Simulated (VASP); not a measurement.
MnO:

```
CELL_PARAMETERS angstrom
0.00000 2.22295 2.22295
2.22295 0.00000 2.22295
2.22295 2.22295 0.00000
ATOMIC_POSITIONS crystal
Mn 0.00000 0.00000 0.00000
O 0.50000 0.50000 0.50000
```

Base run:

```yaml
Program: VASP 6.6.1
Functional: PBE
Potentials_or_basis: VASP PAW PBE potentials, release 64 (Mn_pv, O)
Cutoff: 600 eV
k_mesh: 8 × 8 × 8
Occupations: gaussian, width 0.05 eV
Spin: no spin polarisation
```

Its results: pressure -34.2 GPa.

Problem. After a change of settings the same cell gave: pressure -32.6 GPa. Which change was it?
A. k mesh from 8 × 8 × 8 to 4 × 4 × 4
B. occupations from gaussian, width 0.05 eV to fermi-dirac, width 0.15 eV
C. occupations from gaussian, width 0.05 eV to fermi-dirac, width 0.1 eV

Solution. C.

Caveats: an odd number of electrons without spin polarisation forces a metal; a magnetic or distorted state may lie lower; the run has no spin polarisation.

Run times: 4 timed runs behind this (PBE single point; inputs of 2 atoms) needed 9.6 to 29 s of wall time each, on one MPI rank of Intel Xeon Platinum 8375C (Ice Lake). Launch command: `mpirun -np 1 vasp_std > vasp.out`. The hosts were shared with other jobs.
